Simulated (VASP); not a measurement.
# Rh (Pm-3m) in VASP: electric field gradients with PBE

Aim: the electric field gradients of Rh with PBE.

Program: VASP 6.6.1. These are calculated values, not measurements. Logs are shortened: lines on timing, memory, paths and dates and some standing lists are left out, and cuts for length are marked.

**1. The cell of the first run**

Symmetry: Pm-3m, No. 221, cubic system. The conventional cell has a = 2.485 Å, b = 2.485 Å, c = 2.485 Å, α = 90.00°, β = 90.00°, γ = 90.00°. Rh (site symmetry m-3m) has 6 Rh at 2.48 Å within 3.3 Å.

This isn't the form of Rh at room conditions, which is fcc.

**2. Electric field gradients, PBE (15.34 Å³/atom)**

File INCAR:

```
SYSTEM = Rh
  PREC = Accurate
  ENCUT = 400
  EDIFF = 1E-8
  ISMEAR = -1
  SIGMA = 0.08
  LREAL = .FALSE.
  LASPH = .TRUE.
  NELM = 120
  ALGO = Normal
  ISIF = 2
  LWAVE = .FALSE.
  LCHARG = .FALSE.
  GGA = PE
  LEFG = .TRUE.
  NBANDS = 14
  GGA_COMPAT = .FALSE.
```

File KPOINTS:

```
regular mesh
0
G
  14 14 14
  0 0 0
```

File POSCAR:

```
Rh
1.0
    2.4847328017      0.0000000000      0.0000000000
    0.0000000000      2.4847328017      0.0000000000
    0.0000000000      0.0000000000      2.4847328017
Rh
1
Direct
    0.0000000000      0.0000000000      0.0000000000
```

Potentials or basis: VASP PAW PBE potentials, release 64 (Rh_pv).

Started as:

```
$ cat potpaw_PBE.64/Rh_pv/POTCAR > POTCAR
$ mpirun -np 1 vasp_std > vasp.out
```

OUTCAR:

```text
SYSTEM = Rh
   PREC = Accurate
   ENCUT = 400
   EDIFF = 1E-8
   ISMEAR = -1
   LREAL = .FALSE.
   LASPH = .TRUE.
   NELM = 120
   ISIF = 2
   GGA = PE

 ion  position               nearest neighbor table
   1  0.000  0.000  0.000-

  LATTYP: Found a simple cubic cell.
 ALAT       =     2.4847328017

  Lattice vectors:

 A1 = (   2.4847328017,   0.0000000000,   0.0000000000)
 A2 = (   0.0000000000,   2.4847328017,   0.0000000000)
 A3 = (   0.0000000000,   0.0000000000,   2.4847328017)

Analysis of symmetry for initial positions (statically):
=====================================================================
 Subroutine PRICEL returns:
 Original cell was already a primitive cell.

 Routine SETGRP: Setting up the symmetry group for a
 simple cubic supercell.

 Subroutine GETGRP returns: Found 48 space group operations
 (whereof 48 operations were pure point group operations)
 out of a pool of 48 trial point group operations.

The static configuration has the point symmetry O_h .

Analysis of symmetry for dynamics (positions and initial velocities):
=====================================================================
 Subroutine PRICEL returns:
 Original cell was already a primitive cell.

 Routine SETGRP: Setting up the symmetry group for a
 simple cubic supercell.

 Subroutine GETGRP returns: Found 48 space group operations
 (whereof 48 operations were pure point group operations)
 out of a pool of 48 trial point group operations.

The dynamic configuration has the point symmetry O_h .

 Subroutine INISYM returns: Found 48 space group operations
 (whereof 48 operations are pure point group operations),
 and found     1 'primitive' translations

----------------------------------------------------------------------------------------

                                     Primitive cell

  volume of cell :      15.3405

  direct lattice vectors                    reciprocal lattice vectors
     2.484732802  0.000000000  0.000000000     0.402457761  0.000000000  0.000000000
     0.000000000  2.484732802  0.000000000     0.000000000  0.402457761  0.000000000
     0.000000000  0.000000000  2.484732802     0.000000000  0.000000000  0.402457761

  length of vectors
     2.484732802  2.484732802  2.484732802     0.402457761  0.402457761  0.402457761
[... 123 lines left out ...]

  energy without entropy =       -6.41903621  energy(sigma->0) =       -6.43487042

 E-fermi :  10.1738     XC(G=0): -13.1753

 val. band max:       10.1737431441   @ k =   0.4286   0.2143   0.0714
 cond. band min:      10.1953377076   @ k =   0.5000   0.2143   0.0714
 fundamental gap:      0.0215945635
 Fermi energy:        10.1737659357

 k-point     1 :       0.0000    0.0000    0.0000
  band No.  band energies     occupation
      1     -35.9198      2.00000
      2     -35.9198      2.00000
      3     -35.9198      2.00000
      4       3.0358      2.00000
      5       4.6426      2.00000
      6       4.6426      2.00000
      7      11.0062      0.00006
      8      11.0062      0.00006
      9      11.0062      0.00006
     10      27.4249      0.00000
     11      27.4249      0.00000
     12      27.4249      0.00000
     13      31.2581      0.00000
     14      35.0555      0.00000
[... 377 lines left out ...]
      1     -36.5768      2.00000
      2     -36.1880      2.00000
      3     -35.8317      2.00000
      4       5.4535      2.00000
      5       6.1309      2.00000
      6       7.5263      2.00000
      7       9.2200      1.99999
      8      10.2763      0.43439
      9      10.6461      0.00544
     10      19.3783      0.00000
     11      25.9372      0.00000
     12      30.0353      0.00000
     13      31.2668      0.00000
     14      34.0808      0.00000

 [... further k-points ...]

------------------------ aborting loop because EDIFF is reached ----------------------------------------

  FORCE on cell =-STRESS in cart. coord.  units (eV):
  Direction    XX          YY          ZZ          XY          YZ          ZX
  --------------------------------------------------------------------------------------
  -------------------------------------------------------------------------------------
  Total        1.1468346      1.1468346      1.1468346      0.0000000      0.0000000     -0.0000000
  in kB      119.7766904    119.7766904    119.7766904      0.0000000      0.0000000     -0.0000000
  external PRESSURE =     119.7766904 kB  Pullay stress =       0.0000000 kB

 VOLUME and BASIS-vectors are now :
 -----------------------------------------------------------------------------
  energy-cutoff  :      400.00
  volume of cell :       15.34
      direct lattice vectors                 reciprocal lattice vectors
     2.484732802  0.000000000  0.000000000     0.402457761  0.000000000  0.000000000
     0.000000000  2.484732802  0.000000000     0.000000000  0.402457761  0.000000000
     0.000000000  0.000000000  2.484732802     0.000000000  0.000000000  0.402457761

 POSITION                                       TOTAL-FORCE (eV/Angst)
 -----------------------------------------------------------------------------------
      0.00000      0.00000      0.00000         0.000000      0.000000      0.000000
 -----------------------------------------------------------------------------------
    total drift:                               -0.000000     -0.000000      0.000000

  FREE ENERGIE OF THE ION-ELECTRON SYSTEM (eV)
  ---------------------------------------------------
  free  energy   TOTEN  =        -6.4507046176 eV

  energy  without entropy=       -6.4190362130  energy(sigma->0) =       -6.43487042

 Electric field gradients (V/A^2)
---------------------------------------------------------------------
 ion       V_xx      V_yy      V_zz      V_xy      V_xz      V_yz
---------------------------------------------------------------------
   1      -0.000    -0.000    -0.000    -0.000     0.000     0.000
---------------------------------------------------------------------

 Electric field gradients after diagonalization (V/A^2)
 (convention: |V_zz| > |V_xx| > |V_yy|)
----------------------------------------------------------------------
 ion       V_xx      V_yy      V_zz     asymmetry (V_yy - V_xx)/ V_zz
----------------------------------------------------------------------
   1      -0.000    -0.000    -0.000      -0.219
----------------------------------------------------------------------

           NMR quadrupolar parameters

 Cq : quadrupolar parameter    Cq=e*Q*V_zz/h
 eta: asymmetry parameters     (V_yy - V_xx)/ V_zz
 Q  : nuclear electric quadrupole moment in mb (millibarn)
----------------------------------------------------------------------
 ion       Cq(MHz)       eta       Q (mb)
----------------------------------------------------------------------
   1      -0.000      -0.219       1.000
----------------------------------------------------------------------
```

OSZICAR:

```text
N       E                     dE             d eps       ncg     rms          rms(c)
DAV:   1     0.101928578291E+03    0.10193E+03   -0.76758E+03  3416   0.929E+02
DAV:   2    -0.538420516106E+01   -0.10731E+03   -0.10220E+03  3654   0.295E+02
DAV:   3    -0.671506525059E+01   -0.13309E+01   -0.13280E+01  4212   0.371E+01
DAV:   4    -0.672116150137E+01   -0.60963E-02   -0.60953E-02  3840   0.254E+00
DAV:   5    -0.672122184015E+01   -0.60339E-04   -0.60339E-04  4220   0.227E-01    0.890E+00
DAV:   6    -0.645791746302E+01    0.26330E+00   -0.47035E-01  3792   0.914E+00    0.373E+00
DAV:   7    -0.645220692535E+01    0.57105E-02   -0.17367E-02  3966   0.986E-01    0.182E+00
DAV:   8    -0.645076259491E+01    0.14443E-02   -0.24420E-03  3774   0.615E-01    0.844E-02
DAV:   9    -0.645070474126E+01    0.57854E-04   -0.10601E-04  4104   0.138E-01    0.227E-02
DAV:  10    -0.645070481420E+01   -0.72944E-07   -0.42405E-06  3858   0.232E-02    0.564E-03
DAV:  11    -0.645070458664E+01    0.22756E-06   -0.47051E-08  4196   0.225E-03    0.110E-03
DAV:  12    -0.645070463402E+01   -0.47380E-07   -0.11689E-08  3094   0.133E-03    0.769E-05
DAV:  13    -0.645070461263E+01    0.21388E-07   -0.37318E-10  2052   0.218E-04    0.243E-05
DAV:  14    -0.645070461762E+01   -0.49899E-08   -0.35400E-11  2028   0.757E-05
   1 F= -.64507046E+01 E0= -.64348704E+01  d E =-.316684E-01
```

Wall time 15 s (1 thread of Intel Xeon 8259CL, shared host); peak memory 0.12 GiB.

Results:

```yaml
Free_energy: -6.4507 eV
Pressure: 12.0 GPa
Band_gap_on_the_k_mesh: zero (an odd number of electrons rules out a gap without spin polarisation)
Largest_electric_field_gradient_by_atom: under 0.05 V/Å² on every atom
```

Levels at points of the mesh, in eV from the Fermi level:
| k point | band 3 | band 4 | band 5 | band 6 | band 7 | band 8 | band 9 | band 10 | band 11 | band 12 |
| --- | --- | --- | --- | --- | --- | --- | --- | --- | --- | --- |
| (0.00, 0.00, 0.00) | -46.09 | -7.14 | -5.53 | -5.53 | 0.83 | 0.83 | 0.83 | 17.25 | 17.25 | 17.25 |
| (0.50, 0.00, 0.00) | -46.02 | -4.85 | -4.61 | -1.48 | -1.48 | -0.16 | 1.06 | 6.63 | 17.61 | 21.09 |
| (0.50, 0.50, 0.00) | -45.95 | -6.08 | -3.92 | -1.03 | -1.03 | 2.53 | 5.79 | 5.79 | 13.67 | 14.48 |
| (0.50, 0.50, 0.50) | -46.74 | -4.84 | -4.84 | -4.84 | 2.68 | 2.68 | 10.04 | 12.64 | 12.64 | 12.64 |

Caveat: the cell stands under pressure.

The gap in the log of VASP goes by the Fermi energy; the results here count the filled bands.